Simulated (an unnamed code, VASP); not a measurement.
Two plane-wave programs on Sr4SbO3

```
Sr Sb O
1.0
     5.25018    0.00000    0.00000
     0.00000    5.25018    0.00000
     0.00000    0.00000    5.25018
Sr Sb O
4 1 3
Direct
  0.50000 0.00000 0.00000
  0.50000 0.50000 0.50000
  0.00000 0.00000 0.50000
  0.00000 0.50000 0.00000
  0.00000 0.00000 0.00000
  0.00000 0.50000 0.50000
  0.50000 0.00000 0.50000
  0.50000 0.50000 0.00000
```

Change from the starting cell: species swapped into the Mg3CuO4 type (Pm-3m, No. 221).

Alike in both runs: task relaxation of cell and atoms; functional PBE; k mesh 4 × 4 × 4; occupations gaussian, width 0.1 eV; no spin polarisation.

|  | VASP | unnamed code |
| --- | --- | --- |
| version | VASP 6.6.1 | unnamed code |
| potentials or method | VASP PAW PBE potentials, release 64 (Sr_sv, Sb, O), cutoff 600 eV | scalar-relativistic, plane waves, PAW |
| valence electrons in the cell | 63 | 73 |

The unnamed code gave:

| Quantity | Value |
| --- | --- |
| gap on the k mesh at the Fermi level, each at its own relaxed structure (eV) | none |
| relaxed volume (Å³/atom) | 23.86 |
| relaxed cell length with the largest relative difference (Å) | 5.757 |

Question: Estimate VASP's values.

Answer: gap on the k mesh at the Fermi level, each at its own relaxed structure (eV): none; relaxed volume (Å³/atom): 24.11; relaxed cell length with the largest relative difference (Å): 5.778.

A gap of «none» marks a metal or a gap that the smearing closes. VASP's potentials hold 63 valence electrons a cell and the unnamed code's 73, so a difference there can come from the potentials and not from the codes.

Spin-orbit coupling is off throughout. Noted on VASP's run: the volume moved by over 15 %.

Cost of the runs:

|  | VASP | unnamed code |
| --- | --- | --- |
| wall time | not given | 41 s |
| run on | 1 core | 1 thread |
| processor | Intel Xeon Platinum 8488C (Sapphire Rapids) | Arm Neoverse V1 |
| launch command | `mpirun -np 1 vasp_std > vasp.out` | `dft run input.yaml --threads 1 --pin off --max-ram 2048MiB --backend cpu --events-out ev --progress --plain --runs-dir out` |

Each run was timed once on a shared host, so it is rough. The unnamed code's time covers its whole relaxation, of 7 steps. The unnamed code was a development build.
